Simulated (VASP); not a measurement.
# Si (Cm) in VASP: notebook, part 2 of 2

VASP 6.6.1. The steps go on from the part before.

### 4 Single point, PBE (atom 1 (Si) moved by (-0.600, +0.300) A along y and z)

Input file INCAR:

```
ALGO     = Normal         # electronic algorithm
EDIFF    = 1E-6           # SCF threshold, eV
ENCUT    = 520            # plane-wave cutoff, eV
GGA      = PE             # functional
ISIF     = 2              # what is computed and relaxed
ISMEAR   = 0              # smearing method
LASPH    = T              # aspherical terms in the spheres
LCHARG   = F              # write CHGCAR
LREAL    = F              # projectors in reciprocal space
LWAVE    = F              # write WAVECAR
NBANDS   = 16             # bands
NELM     = 80             # most SCF steps
PREC     = Accurate       # precision mode
SIGMA    = 0.05           # smearing width, eV
```

Input file KPOINTS:

```
k-points
0
Gamma
  12 12 6
```

Input file POSCAR:

```
Si
1.0
    3.8313174605      0.0000000000      0.0000000000
   -1.9156587303      3.3180182508      0.0000000000
    0.0000000000      0.0000000000      6.3326220002
Si
4
Direct
    0.2429179175      0.4858358349      0.1103832419
    0.6666666667      0.3333333333      0.5630095000
    0.3333333333      0.6666666667      0.4369905000
    0.6666666667      0.3333333333      0.9369905000
```

Potentials or basis: VASP PAW PBE potentials, release 64 (Si).

The run is started by

```sh
$ cat potpaw_PBE.64/Si/POTCAR > POTCAR
$ mpirun -np 1 vasp_std > vasp.out
```

OUTCAR:

```text
EDIFF = 1E-6
   ENCUT = 520
   GGA = PE
   ISIF = 2
   ISMEAR = 0
   LASPH = T
   LREAL = F
   NELM = 80
   PREC = Accurate

 ion  position               nearest neighbor table
   1  0.243  0.486  0.110-   3 2.15   4 2.27   4 2.27   4 3.02
   2  0.667  0.333  0.563-   3 2.35   3 2.35   3 2.35   4 2.37
   3  0.333  0.667  0.437-   1 2.15   2 2.35   2 2.35   2 2.35
   4  0.667  0.333  0.937-   1 2.27   1 2.27   2 2.37   1 3.02

  LATTYP: Found a hexagonal cell.
 ALAT       =     3.8313174605
 C/A-ratio  =     1.6528575524

  Lattice vectors:

 A1 = (   3.8313174605,   0.0000000000,   0.0000000000)
 A2 = (  -1.9156587303,   3.3180182508,   0.0000000000)
 A3 = (   0.0000000000,   0.0000000000,   6.3326220002)

Analysis of symmetry for initial positions (statically):
=====================================================================
 Subroutine PRICEL returns:
 Original cell was already a primitive cell.

 Routine SETGRP: Setting up the symmetry group for a
 hexagonal supercell.

 Subroutine GETGRP returns: Found  2 space group operations
[... 170 lines left out ...]

 val. band max:        6.4154010301   @ k =   0.4167   0.0000   0.0000
 cond. band min:       6.4403591315   @ k =   0.0000  -0.2500   0.1667
 fundamental gap:      0.0249581015
 Fermi energy:         6.4179850150

 k-point     1 :       0.0000    0.0000    0.0000
  band No.  band energies     occupation
      1      -6.3273      2.00000
      2      -3.7143      2.00000
      3      -1.7265      2.00000
      4       3.9303      2.00000
      5       4.6640      2.00000
      6       5.0572      2.00000
[... 433 lines left out ...]
      3      -1.9329      2.00000
      4       0.8093      2.00000
      5       1.0401      2.00000
      6       2.7948      2.00000
[... 8 lines left out ...]
     15      12.3280      0.00000
     16      13.2026      0.00000

 [... further k-points ...]

------------------------ aborting loop because EDIFF is reached ----------------------------------------

  FORCE on cell =-STRESS in cart. coord.  units (eV):
  Direction    XX          YY          ZZ          XY          YZ          ZX
  --------------------------------------------------------------------------------------
  -------------------------------------------------------------------------------------
  Total        1.9773924     -0.6094535      4.3787623      0.0000000      2.0728418     -0.0000000
  in kB       39.3543701    -12.1294387     87.1468065      0.0000000     41.2540201     -0.0000000
  external PRESSURE =      38.1239126 kB  Pullay stress =       0.0000000 kB

 VOLUME and BASIS-vectors are now :
 -----------------------------------------------------------------------------
  energy-cutoff  :      520.00
  volume of cell :       80.50
      direct lattice vectors                 reciprocal lattice vectors
     3.831317461  0.000000000  0.000000000     0.261006823  0.150692360  0.000000000
    -1.915658730  3.318018251  0.000000000     0.000000000  0.301384720  0.000000000
     0.000000000  0.000000000  6.332622000     0.000000000  0.000000000  0.157912473

 POSITION                                       TOTAL-FORCE (eV/Angst)
 -----------------------------------------------------------------------------------
      0.00000      1.61201      0.69902        -0.000000      0.873448     -2.632548
      1.91566      1.10601      3.56533        -0.000000      0.085511      0.351553
     -0.00000      2.21201      2.76730        -0.000000      0.311510      2.279138
      1.91566      1.10601      5.93361         0.000000     -1.270468      0.001857
 -----------------------------------------------------------------------------------
    total drift:                                0.000000     -0.000004     -0.000006

  FREE ENERGIE OF THE ION-ELECTRON SYSTEM (eV)
  ---------------------------------------------------
  free  energy   TOTEN  =       -20.3593530144 eV

  energy  without entropy=      -20.3582057415  energy(sigma->0) =      -20.35877938
```

OSZICAR:

```text
N       E                     dE             d eps       ncg     rms          rms(c)
DAV:   1     0.266490088198E+02    0.26649E+02   -0.59491E+03  7744   0.819E+02
DAV:   2    -0.189473752753E+02   -0.45596E+02   -0.41621E+02 10376   0.120E+02
DAV:   3    -0.207639504668E+02   -0.18166E+01   -0.18008E+01 10696   0.227E+01
DAV:   4    -0.207850703996E+02   -0.21120E-01   -0.21114E-01  9688   0.314E+00
DAV:   5    -0.207854397888E+02   -0.36939E-03   -0.36937E-03 10768   0.393E-01    0.705E+00
DAV:   6    -0.204781722980E+02    0.30727E+00   -0.16032E-01  9376   0.222E+00    0.421E+00
DAV:   7    -0.203570035875E+02    0.12117E+00   -0.26473E-01 10288   0.254E+00    0.542E-01
DAV:   8    -0.203590800891E+02   -0.20765E-02   -0.17604E-02  9576   0.760E-01    0.263E-01
DAV:   9    -0.203591648976E+02   -0.84809E-04   -0.14488E-03 10112   0.204E-01    0.924E-02
DAV:  10    -0.203593018464E+02   -0.13695E-03   -0.21378E-04 10224   0.792E-02    0.460E-02
DAV:  11    -0.203593526251E+02   -0.50779E-04   -0.58268E-05  9616   0.431E-02    0.928E-03
DAV:  12    -0.203593530144E+02   -0.38926E-06   -0.23952E-06 10536   0.927E-03
   1 F= -.20359353E+02 E0= -.20358779E+02  d E =-.114727E-02
```

Run time: 2.3 min. Hardware: 1 thread of AMD EPYC 9R45 (Zen 5), shared host; peak memory 0.31 GiB.

Results:

```
Free energy            : -20.3594 eV
Pressure               : 3.8 GPa
Largest force          : 2.774 eV/Å
Band gap on the k mesh : zero (bands 8 and 9 overlap by 0.90 eV)
```

Forces on the atoms (eV/Å):
```
Si   0.000  0.873 -2.633
Si   0.000  0.086  0.352
Si   0.000  0.312  2.279
Si   0.000 -1.270  0.002
```

Levels at points of the mesh, in eV from the Fermi level:
| k point | band 4 | band 5 | band 6 | band 7 | band 8 | band 9 | band 10 | band 11 | band 12 | band 13 |
| --- | --- | --- | --- | --- | --- | --- | --- | --- | --- | --- |
| (0.00, 0.00, 0.00) | -2.49 | -1.75 | -1.36 | -0.79 | 0.37 | 0.88 | 1.80 | 1.92 | 2.25 | 3.00 |
| (0.50, 0.00, 0.00) | -6.62 | -5.19 | -4.10 | -3.21 | -0.99 | -0.09 | 1.64 | 2.55 | 2.66 | 4.41 |
| (0.00, 0.50, 0.00) | -6.11 | -4.61 | -3.71 | -3.09 | -1.93 | -0.26 | 0.98 | 1.67 | 2.14 | 3.87 |
| (0.00, 0.00, 0.50) | -4.77 | -2.11 | -1.52 | -1.50 | 0.65 | 0.99 | 1.46 | 1.95 | 2.40 | 2.76 |
| (0.50, 0.00, 0.50) | -7.58 | -3.51 | -3.06 | -2.79 | -1.30 | -0.23 | 0.45 | 0.72 | 1.63 | 4.78 |
| (0.00, 0.50, 0.50) | -5.93 | -3.58 | -3.24 | -3.22 | -2.80 | 0.21 | 0.66 | 0.92 | 1.84 | 4.52 |

Caveat: the cell differs from its parent crystal (atom 1 (Si) moved by (-0.600, +0.300) A along y and z); the cell stands under pressure; forces of over 1 eV/Å act on the atoms, so gaps and moduli don't describe the material at rest.

### 5 Single point, PBE (atom 1 (Si) moved by (-0.300, -0.600) A along y and z)

Input file INCAR:

```
  ALGO = Normal
  EDIFF = 1E-6
  ENCUT = 520
  GGA = PE
  ISIF = 2
  ISMEAR = 0
  LASPH = True
  LCHARG = False
  LREAL = False
  LWAVE = False
  NBANDS = 16
  NELM = 100
  PREC = Accurate
  SIGMA = 0.05
```

KPOINTS is that of step 4.

POSCAR: that of step 4 with these lines changed.

```diff
@@ -8,3 +8,3 @@
 Direct
-    0.2429179175      0.4858358349      0.1103832419
+    0.2881256254      0.5762512508     -0.0317379837
     0.6666666667      0.3333333333      0.5630095000
```

The run is started by

```sh
$ cat potpaw_PBE.64/Si/POTCAR > POTCAR
$ mpirun -np 1 vasp_std > vasp.out
```

It took 2.3 min on 1 thread of AMD EPYC 9R45 (Zen 5), shared host; peak memory 0.31 GiB.

The run converged. Its results:

```
Free energy            : -19.5465 eV
Pressure               : 7.0 GPa
Largest force          : 5.147 eV/Å
Band gap on the k mesh : zero (bands 8 and 9 overlap by 1.18 eV)
```

Forces in eV/Å, atoms in the order of the input:
```
Si   0.000  4.270  2.874
Si   0.000  0.020 -0.871
Si   0.000 -0.104 -1.124
Si   0.000 -4.186 -0.879
```

Stress tensor (GPa, compression positive):
```
22.36  0.00  0.00
 0.00  0.40 -0.05
 0.00 -0.05 -1.66
```

Levels at points of the mesh, in eV from the Fermi level:
```
           k point  band 6  band 7  band 8  band 9  band 10  band 11
(0.00, 0.00, 0.00)   -0.34   -0.01    0.20    1.05     1.30     2.24
(0.50, 0.00, 0.00)   -3.27   -2.50   -1.57   -0.06     2.18     3.18
(0.00, 0.50, 0.00)   -4.24   -1.79   -1.75   -0.59     2.07     3.45
(0.00, 0.00, 0.50)   -0.98   -0.56   -0.29    0.51     1.20     2.25
(0.50, 0.00, 0.50)   -2.33   -1.94   -0.83    0.09     0.26     1.54
(0.00, 0.50, 0.50)   -2.66   -2.04   -1.01   -0.37     1.03     1.50
```

Caveat: the cell differs from its parent crystal (atom 1 (Si) moved by (-0.300, -0.600) A along y and z); the cell stands under pressure; forces of over 1 eV/Å act on the atoms, so gaps and moduli don't describe the material at rest.

### 6 The runs side by side

| cell | gap on the mesh (eV) | pressure (GPa) | largest force (eV/Å) |
| --- | --- | --- | --- |
| as given, atomic positions A | none | 12.9 | 10.56 |
| as given, atomic positions B | none | 8.2 | 5.89 |
| as given, atomic positions C | none | 3.8 | 2.77 |
| as given, atomic positions D | none | 7.0 | 5.15 |

Alike in all rows: task single point; level PBE; potentials or basis VASP PAW PBE potentials, release 64 (Si); no spin polarisation; k mesh 12 × 12 × 6; cutoff (eV) 520; smearing gaussian 0.05 eV.

Caveats: the cell stands under pressure; forces of over 1 eV/Å act on the atoms, so gaps and moduli don't describe the material at rest.

Total energies depend on the potentials used, so only differences within one code and one set of settings carry meaning.
